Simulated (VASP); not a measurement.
# Cr (Fm-3m) in VASP: single point with PBE

Aim: the single point of Cr with PBE.

All numbers are computed with VASP 6.6.1; they aren't measurements. Logs are shortened: lines on timing, memory, paths and dates and some standing lists are left out, and cuts for length are marked.

## 1. The cell of the first run

It takes space group Fm-3m (No. 225, cubic). Conventional cell: a = 3.772 Å, b = 3.772 Å, c = 3.772 Å, α = 90.00°, β = 90.00°, γ = 90.00°. Cr (site symmetry m-3m) has 12 Cr at 2.67 Å within 3.5 Å.

This isn't the form of Cr at room conditions, which is bcc.

## 2. Single point, PBE

File POSCAR:

```
Cr
1.0
    0.0000000000      1.8857670000      1.8857670000
    1.8857670000      0.0000000000      1.8857670000
    1.8857670000      1.8857670000      0.0000000000
Cr
1
Direct
    0.0000000000      0.0000000000      0.0000000000
```

File INCAR.step1:

```
ALGO = Normal
EDIFF = 1E-6
ENCUT = 520
GGA = PE
GGA_COMPAT = F
ISIF = 2
ISMEAR = -1
LASPH = T
LCHARG = T
LMAXMIX = 4
LORBIT = 11
LREAL = F
LWAVE = F
NBANDS = 13
NEDOS = 2001
NELM = 120
PREC = Accurate
SIGMA = 0.1
```

File KPOINTS.step1:

```
k-points
0
Gamma
  15 15 15
```

File INCAR.step2:

```
ALGO = Normal
EDIFF = 1E-6
ENCUT = 520
GGA = PE
GGA_COMPAT = F
ICHARG = 11
ISIF = 2
ISMEAR = -5
LASPH = T
LCHARG = F
LMAXMIX = 4
LORBIT = 10
LREAL = F
LWAVE = F
NEDOS = 2001
NELM = 120
PREC = Accurate
SIGMA = 0.1
```

File KPOINTS.step2:

```
k-points
0
Gamma
  23 23 23
```

Potentials or basis: VASP PAW PBE potentials, release 64 (Cr_sv).

On the command line:

```sh
> cat potpaw_PBE.64/Cr_sv/POTCAR > POTCAR
> cp INCAR.step1 INCAR
> cp KPOINTS.step1 KPOINTS
> mpirun -np 1 vasp_std > vasp.out
> cp INCAR.step2 INCAR
> cp KPOINTS.step2 KPOINTS
> mpirun -np 1 vasp_std > vasp.out
```

OUTCAR:

```text
EDIFF = 1E-6
   ENCUT = 520
   GGA = PE
   ICHARG = 11
   ISIF = 2
   ISMEAR = -5
   LASPH = T
   LORBIT = 10
   LREAL = F
   NELM = 120
   PREC = Accurate

 ion  position               nearest neighbor table
   1  0.000  0.000  0.000-

  LATTYP: Found a face centered cubic cell.
 ALAT       =     3.7715340000

  Lattice vectors:

 A1 = (   0.0000000000,   1.8857670000,   1.8857670000)
 A2 = (   1.8857670000,   0.0000000000,   1.8857670000)
 A3 = (   1.8857670000,   1.8857670000,   0.0000000000)

Analysis of symmetry for initial positions (statically):
=====================================================================
 Subroutine PRICEL returns:
 Original cell was already a primitive cell.

 Routine SETGRP: Setting up the symmetry group for a
 face centered cubic supercell.

 Subroutine GETGRP returns: Found 48 space group operations
 (whereof 48 operations were pure point group operations)
 out of a pool of 48 trial point group operations.

The static configuration has the point symmetry O_h .

Analysis of symmetry for dynamics (positions and initial velocities):
=====================================================================
 Subroutine PRICEL returns:
 Original cell was already a primitive cell.

 Routine SETGRP: Setting up the symmetry group for a
 face centered cubic supercell.

 Subroutine GETGRP returns: Found 48 space group operations
 (whereof 48 operations were pure point group operations)
 out of a pool of 48 trial point group operations.

The dynamic configuration has the point symmetry O_h .

 Subroutine INISYM returns: Found 48 space group operations
 (whereof 48 operations are pure point group operations),
 and found     1 'primitive' translations

----------------------------------------------------------------------------------------

                                     Primitive cell

  volume of cell :      13.4120

  direct lattice vectors                    reciprocal lattice vectors
     0.000000000  1.885767000  1.885767000    -0.265144103  0.265144103  0.265144103
     1.885767000  0.000000000  1.885767000     0.265144103 -0.265144103  0.265144103
     1.885767000  1.885767000  0.000000000     0.265144103  0.265144103 -0.265144103

  length of vectors
     2.666877267  2.666877267  2.666877267     0.459243058  0.459243058  0.459243058

  position of ions in fractional coordinates (direct lattice)
     0.000000000  0.000000000  0.000000000

  ion indices of the primitive-cell ions
   primitive index   ion index
                 1           1

[... 85 lines left out ...]
   NUPDOWN=      -1.0000    fix difference up-down
   EMIN   =  10.00;   EMAX   =-10.00  energy-range for DOS
   EFERMI =   0.00;   METHOD = LEGACY
   ISMEAR =    -5;   SIGMA  =   0.10  broadening in eV -4-tet -1-fermi 0-gaus
   EFERMI_NEDOS =   21; number of points for ismear=-14 and -15
   IALGO  =     38    algorithm
   IMIX   =      4    mixing-type and parameters
     AMIX     =   0.40;   BMIX     =  1.00
     AMIX_MAG =   1.60;   BMIX_MAG =  1.00
  volume/ion in A,a.u.               =      13.41        90.51
  Fermi-wavevector in a.u.,A,eV,Ry     =   1.660681  3.138232 37.522970  2.757860
  Thomas-Fermi vector in A             =   2.747875
   LORBIT       =     10    0 simple, 1 ext, 2 COOP (PROOUT), +10 PAW based schemes
   GGA     = PE    functional components
   LHFCALC =     F    Hartree Fock is set to
   AEXX    =    0.0000 exact exchange contribution
   IVDW    =     0    specifies the selected vdW correction
   LEPSILON=     F    determine dielectric tensor
   LRPA    =     F    only Hartree local field effects (RPA)
 non-spin polarized calculation
 Fermi weights with tetrahedron method with Bloechl corrections
  energy-cutoff  :      520.00
  volume of cell :       13.41
 maximum number of plane-waves:       376

 number of electron      14.0000016 magnetization

 Free energy of the ion-electron system (eV)
  ---------------------------------------------------
  ext. energy  EPLUGINS =         0.00000000
  ---------------------------------------------------
  free energy    TOTEN  =        -9.08088875 eV

  energy without entropy =       -9.08088875  energy(sigma->0) =       -9.08088875

 E-fermi :  11.3843     XC(G=0): -12.8705

 val. band max:       11.3947909057   @ k =   0.4783   0.3043   0.0000
 cond. band min:      11.3762656538   @ k =  -0.4348   0.1739   0.0870
 fundamental gap:     -0.0185252518
 Fermi energy:        11.3842753839

 k-point     1 :       0.0000    0.0000    0.0000
  band No.  band energies     occupation
      1     -60.1535      2.00000
      2     -31.1209      2.00000
      3     -31.1209      2.00000
      4     -31.1209      2.00000
      5       4.2915      2.00000
      6      11.0482      2.00000
      7      11.0482      2.00000
      8      11.0482      2.00000
      9      12.5324      0.00000
     10      12.5324      0.00000
     11      30.4332      0.00000
[... 309 lines left out ...]
 k-point    24 :      -0.4783    0.0435    0.0000
  band No.  band energies     occupation
      1     -60.0466      2.00000
      2     -31.6891      2.00000
      3     -31.2050      2.00000
      4     -31.1993      2.00000
      5       7.9784      2.00000
      6      10.8932      2.00000
      7      10.9902      2.00000
      8      11.8064      0.00000
      9      13.5243      0.00000
     10      13.7759      0.00000
     11      19.4141      0.00000

 [... further k-points ...]

------------------------ aborting loop because EDIFF is reached ----------------------------------------

  FORCE on cell =-STRESS in cart. coord.  units (eV):
  Direction    XX          YY          ZZ          XY          YZ          ZX
  --------------------------------------------------------------------------------------
  -------------------------------------------------------------------------------------
  Total       -2.1924406     -2.1924406     -2.1924406      0.0000000      0.0000000     -0.0000000
  in kB     -261.9053267   -261.9053267   -261.9053267      0.0000000      0.0000000     -0.0000000
  external PRESSURE =    -261.9053267 kB  Pullay stress =       0.0000000 kB

 VOLUME and BASIS-vectors are now :
 -----------------------------------------------------------------------------
  energy-cutoff  :      520.00
  volume of cell :       13.41
      direct lattice vectors                 reciprocal lattice vectors
     0.000000000  1.885767000  1.885767000    -0.265144103  0.265144103  0.265144103
     1.885767000  0.000000000  1.885767000     0.265144103 -0.265144103  0.265144103
     1.885767000  1.885767000  0.000000000     0.265144103  0.265144103 -0.265144103

 POSITION                                       TOTAL-FORCE (eV/Angst)
 -----------------------------------------------------------------------------------
      0.00000      0.00000      0.00000         0.000000      0.000000      0.000000
 -----------------------------------------------------------------------------------
    total drift:                               -0.000000     -0.000000      0.000000

  FREE ENERGIE OF THE ION-ELECTRON SYSTEM (eV)
  ---------------------------------------------------
  free  energy   TOTEN  =        -9.0808887549 eV

  energy  without entropy=       -9.0808887549  energy(sigma->0) =       -9.08088875

 total charge

# of ion       s       p       d       tot
------------------------------------------
    1        2.165   5.995   3.498  11.659
```

OSZICAR.step1:

```text
N       E                     dE             d eps       ncg     rms          rms(c)
DAV:   1     0.165367211902E+03    0.16537E+03   -0.78309E+03  3639   0.160E+03
DAV:   2    -0.391060418369E+01   -0.16928E+03   -0.16084E+03  3125   0.484E+02
DAV:   3    -0.103352439010E+02   -0.64246E+01   -0.63158E+01  4186   0.110E+02
DAV:   4    -0.108711741858E+02   -0.53593E+00   -0.53441E+00  5147   0.249E+01
DAV:   5    -0.108736218590E+02   -0.24477E-02   -0.24475E-02  4178   0.167E+00    0.111E+01
DAV:   6    -0.919238178481E+01    0.16812E+01   -0.51878E+00  4075   0.723E+01    0.372E+00
DAV:   7    -0.912080851998E+01    0.71573E-01   -0.33519E-01  4537   0.173E+01    0.189E+00
DAV:   8    -0.911602225853E+01    0.47863E-02   -0.12358E-02  5345   0.174E+00    0.750E-01
DAV:   9    -0.911621819979E+01   -0.19594E-03   -0.42049E-03  5033   0.204E+00    0.674E-02
DAV:  10    -0.911615047899E+01    0.67721E-04   -0.91725E-05  4634   0.151E-01    0.976E-03
DAV:  11    -0.911614524365E+01    0.52353E-05   -0.72840E-06  4737   0.699E-02    0.605E-03
DAV:  12    -0.911614459561E+01    0.64805E-06   -0.21068E-07  2155   0.842E-03
   1 F= -.91161446E+01 E0= -.90823888E+01  d E =-.675116E-01
```

It took 95 s on 1 thread of AMD EPYC, shared host; peak memory 0.13 GiB.

What came out:

| Property | Result |
| --- | --- |
| Valence electrons inside the program's atomic spheres | Cr 11.66 |

Caveat: the run has no spin polarisation. Spin polarisation is off, so any magnetic state and its effect on volume and gap are missing.
